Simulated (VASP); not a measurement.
A run of VASP 6.6.1 is set up as follows.

Contents of INCAR:

```
PREC     = Accurate       # precision mode
ENCUT    = 400            # plane-wave cutoff, eV
EDIFF    = 1E-6           # SCF threshold, eV
ISMEAR   = 0              # smearing method
SIGMA    = 0.04           # smearing width, eV
LREAL    = False          # projectors in reciprocal space
LASPH    = True           # aspherical terms in the spheres
NELM     = 120            # most SCF steps
ALGO     = Normal         # electronic algorithm
ISIF     = 2              # what is computed and relaxed
LWAVE    = False          # write WAVECAR
LCHARG   = False          # write CHGCAR
LDIPOL   = True         
IDIPOL   = 3            
DIPOL    = 0.5 0.5 0.499
GGA      = PS             # functional
IVDW     = 12             # dispersion correction
NBANDS   = 34             # bands
GGA_COMPAT= False        
NELMDL   = -8
```

Contents of KPOINTS:

```
Automatic mesh
0
Gamma
  12 12 1
```

Contents of POSCAR:

```
TaWSeS3
1.0
    3.2277827232      0.0000000000      0.0000000000
   -1.6138913616      2.7953418362      0.0000000000
    0.0000000000      0.0000000000     24.5200000000
S Ta W Se
3 1 1 1
Direct
    0.6666666667      0.3333333333      0.3160428094
    0.6666666667      0.3333333333      0.4446196683
    0.3333333333      0.6666666667      0.5528723492
    0.3333333333      0.6666666667      0.3804580376
    0.0000000000      0.0000000000      0.6145373623
    0.3333333333      0.6666666667      0.6837209967
```

Potentials or basis: VASP PAW PBE potentials, release 64 (S, Ta_pv, W_sv, Se).

Command:

```sh
$ cat potpaw_PBE.64/S/POTCAR potpaw_PBE.64/Ta_pv/POTCAR potpaw_PBE.64/W_sv/POTCAR potpaw_PBE.64/Se/POTCAR > POTCAR
$ mpirun -np 1 vasp_std > vasp.out
```

(1) What does it give for the dispersion energy per atom?

(2) Predict the band gap on the k mesh.

(3) What does it give for the largest force?

Results:

(1) -0.336 eV.

(2) zero (an odd number of electrons rules out a gap without spin polarisation).

(3) 0.061 eV/Å.

Caveat: the PAW data sets were made with another functional, which shifts forces and pressure a little; spin-orbit coupling is left out, which moves the levels of the heavy elements; an odd number of electrons without spin polarisation forces a metal; a magnetic or distorted state may lie lower.

The PBEsol+D3(BJ) single point behind this (6 atoms in its input) took 6.6 min of wall time on one MPI rank of Intel Xeon 8481C. The host was shared with other jobs.
